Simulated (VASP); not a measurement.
# Ba in VASP: single point with PBE

Aim: the single point of Ba with PBE.

Everything below comes from runs of VASP 6.6.1. Logs are shortened: lines on timing, memory, paths and dates and some standing lists are left out, and cuts for length are marked.

### 1 The cell of the first run

The cell holds a slab with vacuum, 5 atoms: a = 4.572 Å, b = 6.465 Å, c = 27.143 Å, α = 90.00°, β = 90.00°, γ = 90.00°.

### 2 Single point, PBE

Input file INCAR:

```
PREC     = Accurate       # precision mode
ENCUT    = 400            # plane-wave cutoff, eV
EDIFF    = 1E-6           # SCF threshold, eV
ISMEAR   = 0              # smearing method
SIGMA    = 0.1            # smearing width, eV
LREAL    = F              # projectors in reciprocal space
LASPH    = T              # aspherical terms in the spheres
NELM     = 120            # most SCF steps
ALGO     = Normal         # electronic algorithm
ISIF     = 2              # what is computed and relaxed
LWAVE    = F              # write WAVECAR
LCHARG   = F              # write CHGCAR
LDIPOL   = T            
IDIPOL   = 3            
DIPOL    = 0.5 0.5 0.497
GGA      = PE             # functional
NBANDS   = 33             # bands
GGA_COMPAT= F            
NELMDL   = -8
```

Input file KPOINTS:

```
regular mesh
0
Gamma
  6 4 1
```

Input file POSCAR:

```
Ba
1.0
    4.5716786900      0.0000000000      0.0000000000
    0.0000000000      6.4653300100      0.0000000000
    0.0000000000      0.0000000000     27.1433571928
Ba
5
Direct
    0.5000000000      0.5000000000      0.3315728388
    0.0000000000      0.0000000000      0.4157864194
    0.5000000000      0.5000000000      0.4974653994
    0.0000000000      0.0000000000      0.5806081970
    0.5000000000      0.5000000000      0.6608004135
```

Potentials or basis: VASP PAW PBE potentials, release 64 (Ba_sv).

Command:

```console
> cat potpaw_PBE.64/Ba_sv/POTCAR > POTCAR
> mpirun -np 1 vasp_std > vasp.out
```

OUTCAR:

```text
PREC = Accurate
   ENCUT = 400
   EDIFF = 1E-6
   ISMEAR = 0
   LREAL = F
   LASPH = T
   NELM = 120
   ISIF = 2
   GGA = PE
   NELMDL = -8

 ion  position               nearest neighbor table
   1  0.500  0.500  0.332-   3 4.50   2 4.57   2 4.57   2 4.57   2 4.57
   2  0.000  0.000  0.416-   4 4.47   3 4.54   3 4.54   3 4.54   3 4.54   1 4.57   1 4.57   1 4.57
                             1 4.57
   3  0.500  0.500  0.497-   5 4.43   1 4.50   2 4.54   2 4.54   2 4.54   2 4.54   4 4.56   4 4.56
                             4 4.56   4 4.56
   4  0.000  0.000  0.581-   2 4.47   5 4.52   5 4.52   5 4.52   5 4.52   3 4.56   3 4.56   3 4.56
                             3 4.56
   5  0.500  0.500  0.661-   3 4.43   4 4.52   4 4.52   4 4.52   4 4.52

  LATTYP: Found a simple orthorhombic cell.
 ALAT       =     4.5716786900
 B/A-ratio  =     1.4142135632
 C/A-ratio  =     5.9372845367

  Lattice vectors:

 A1 = (   4.5716786900,   0.0000000000,   0.0000000000)
 A2 = (   0.0000000000,   6.4653300100,   0.0000000000)
 A3 = (   0.0000000000,   0.0000000000,  27.1433571928)

Analysis of symmetry for initial positions (statically):
=====================================================================
 Subroutine PRICEL returns:
 Original cell was already a primitive cell.

 Routine SETGRP: Setting up the symmetry group for a
 simple orthorhombic supercell.

 Subroutine GETGRP returns: Found  4 space group operations
 (whereof  4 operations were pure point group operations)
 out of a pool of  8 trial point group operations.

The static configuration has the point symmetry C_2v.

Analysis of symmetry for dynamics (positions and initial velocities):
=====================================================================
 Subroutine PRICEL returns:
 Original cell was already a primitive cell.

 Routine SETGRP: Setting up the symmetry group for a
 simple orthorhombic supercell.

 Subroutine GETGRP returns: Found  4 space group operations
 (whereof  4 operations were pure point group operations)
 out of a pool of  8 trial point group operations.

The dynamic configuration has the point symmetry C_2v.

 Subroutine INISYM returns: Found  4 space group operations
 (whereof  4 operations are pure point group operations),
 and found     1 'primitive' translations

----------------------------------------------------------------------------------------

                                     Primitive cell

  volume of cell :     802.2874
[... 90 lines left out ...]
   POTIM  = 0.5000    time-step for ionic-motion
   TEBEG  =    0.0;   TEEND  =   0.0 temperature during run
   PSTRESS=    0.0 pullay stress
   NELECT =      50.0000    total number of electrons
   NUPDOWN=      -1.0000    fix difference up-down
   EMIN   =  10.00;   EMAX   =-10.00  energy-range for DOS
   EFERMI =   0.00;   METHOD = LEGACY
   ISMEAR =     0;   SIGMA  =   0.10  broadening in eV -4-tet -1-fermi 0-gaus
   EFERMI_NEDOS =   21; number of points for ismear=-14 and -15
   IALGO  =     38    algorithm
   IMIX   =      4    mixing-type and parameters
     AMIX     =   0.40;   BMIX     =  1.00
     AMIX_MAG =   1.60;   BMIX_MAG =  1.00
  volume/ion in A,a.u.               =     160.46      1082.82
  Fermi-wavevector in a.u.,A,eV,Ry     =   0.649065  1.226555  5.731935  0.421285
  Thomas-Fermi vector in A             =   1.717900
   LORBIT       =      0    0 simple, 1 ext, 2 COOP (PROOUT), +10 PAW based schemes
   GGA     = PE    functional components
   LHFCALC =     F    Hartree Fock is set to
   AEXX    =    0.0000 exact exchange contribution
   IVDW    =     0    specifies the selected vdW correction
   LEPSILON=     F    determine dielectric tensor
   LRPA    =     F    only Hartree local field effects (RPA)
 non-spin polarized calculation
 Gauss-broadening in eV      SIGMA  =   0.10
  energy-cutoff  :      400.00
  volume of cell :      802.29
 maximum number of plane-waves:     14658
 NGX is ok and might be reduce to    30

 dipolmoment           0.000000      0.000000     -0.248835 electrons x Angstroem

 number of electron      50.0000006 magnetization

 dipolmoment           0.000000      0.000000      0.002729 electrons x Angstroem

 Free energy of the ion-electron system (eV)
  ---------------------------------------------------
  ext. energy  EPLUGINS =         0.00000000
  ---------------------------------------------------
  free energy    TOTEN  =        -8.15186132 eV

  energy without entropy =       -8.11257198  energy(sigma->0) =       -8.13221665

 E-fermi :  -0.6743     XC(G=0):  -3.6663

 val. band max:       -0.6815985373   @ k =   0.0000   0.0000   0.0000
 cond. band min:      -0.6736545220   @ k =   0.5000   0.0000   0.0000
 fundamental gap:      0.0079440153
 Fermi energy:        -0.6742780364

 k-point     1 :       0.0000    0.0000    0.0000
  band No.  band energies     occupation
      1     -30.3362      2.00000
      2     -30.2913      2.00000
      3     -29.6974      2.00000
      4     -29.6731      2.00000
      5     -29.6073      2.00000
      6     -15.5236      2.00000
[... 421 lines left out ...]
     32       0.3384      0.00000
     33       0.3971      0.00000

------------------------ aborting loop because EDIFF is reached ----------------------------------------

 vacuum level on the upper side and lower side of the slab       (xc-potential included)        -0.119        -0.138

  FORCE on cell =-STRESS in cart. coord.  units (eV):
  Direction    XX          YY          ZZ          XY          YZ          ZX
  --------------------------------------------------------------------------------------
  -------------------------------------------------------------------------------------
  Total       -0.7703951     -1.7633347     -0.0725195      0.0000000      0.0000000      0.0000000
  in kB       -1.5384880     -3.5214001     -0.1448222      0.0000000      0.0000000      0.0000000
  external PRESSURE =      -1.7349034 kB  Pullay stress =       0.0000000 kB

 VOLUME and BASIS-vectors are now :
 -----------------------------------------------------------------------------
  energy-cutoff  :      400.00
  volume of cell :      802.29
      direct lattice vectors                 reciprocal lattice vectors
     4.571678690  0.000000000  0.000000000     0.218738032  0.000000000  0.000000000
     0.000000000  6.465330010  0.000000000     0.000000000  0.154671146  0.000000000
     0.000000000  0.000000000 27.143357193     0.000000000  0.000000000  0.036841427

 POSITION                                       TOTAL-FORCE (eV/Angst)
 -----------------------------------------------------------------------------------
      2.28584      3.23267      9.00000         0.000000      0.000000      0.055012
      0.00000      0.00000     11.28584         0.000000      0.000000     -0.063864
      2.28584      3.23267     13.50288         0.000000      0.000000     -0.004873
      0.00000      0.00000     15.75966         0.000000      0.000000      0.002885
      2.28584      3.23267     17.93634         0.000000      0.000000      0.010839
 -----------------------------------------------------------------------------------
    total drift:                                0.000000      0.000000     -0.000014

  FREE ENERGIE OF THE ION-ELECTRON SYSTEM (eV)
  ---------------------------------------------------
  free  energy   TOTEN  =        -8.1518613189 eV

  energy  without entropy=       -8.1125719791  energy(sigma->0) =       -8.13221665

 vacuum level on the upper side and lower side of the slab         1.616         1.596
```

stdout:

```text
POSCAR found type information on POSCAR Ba
 POSCAR found :  1 types and       5 ions
 scaLAPACK will be used
 LDA part: xc-table for (Slater+PW92), standard interpolation
 POSCAR, INCAR and KPOINTS ok, starting setup
 FFT: planning ... GRIDC
 FFT: planning ... GRID_SOFT
 FFT: planning ... GRID
 WAVECAR not read
 entering main loop
```

Wall time 6.6 min (1 thread of Intel Xeon (Emerald Rapids), shared host); peak memory 0.58 GiB.

Results:

* Free energy: -8.1519 eV
* Largest force: 0.064 eV/Å
* Band gap on the k mesh: zero (bands 25 and 26 overlap by 0.24 eV)

Forces in eV/Å, atoms in the order of the input:
```
Ba   0.000  0.000  0.055
Ba   0.000  0.000 -0.064
Ba   0.000  0.000 -0.005
Ba   0.000  0.000  0.003
Ba   0.000  0.000  0.011
```

Caveat: spin-orbit coupling is left out, which moves the levels of the heavy elements.
